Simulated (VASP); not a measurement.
Input of a VASP 6.6.1 run:

The input INCAR:

```
SYSTEM = AcS
  PREC = Accurate
  ENCUT = 520
  EDIFF = 1E-6
  ISMEAR = 0
  SIGMA = 0.05
  LREAL = .False.
  LASPH = .True.
  NELM = 100
  ALGO = Fast
  ISIF = 2
  LWAVE = .False.
  LCHARG = .False.
  GGA = PE
  NBANDS = 16
```

File KPOINTS:

```
Automatic mesh
0
Gamma
  10 10 10
  0 0 0
```

The input POSCAR:

```
AcS
1.0
    3.7126286216      0.0000000000      0.0000000000
    0.0000000000      3.7126286216      0.0556894293
    0.0000000000      0.0556894293      3.7126286216
Ac S
1 1
Direct
    0.0000000000      0.0000000000      0.0000000000
    0.5000000000      0.5000000000      0.5000000000
```

Potentials or basis: VASP PAW PBE potentials, release 64 (Ac, S).

The run is started by

```sh
$ cat potpaw_PBE.64/Ac/POTCAR potpaw_PBE.64/S/POTCAR > POTCAR
$ mpirun -np 1 vasp_std > vasp.out
```

(1) Estimate the pressure.

(2) What does it give for the band gap on the k mesh?

Results:

(1) 0.0 GPa.

(2) zero (an odd number of electrons rules out a gap without spin polarisation).

Caveat: spin-orbit coupling is left out, which moves the levels of the heavy elements; an odd number of electrons without spin polarisation forces a metal; a magnetic or distorted state may lie lower.

Time and hardware: the PBE single point behind this (2 atoms in its input) needed 1.8 min of wall time on one MPI rank of Intel Xeon Platinum 8488C (Sapphire Rapids). The host was shared, so the time is rough.
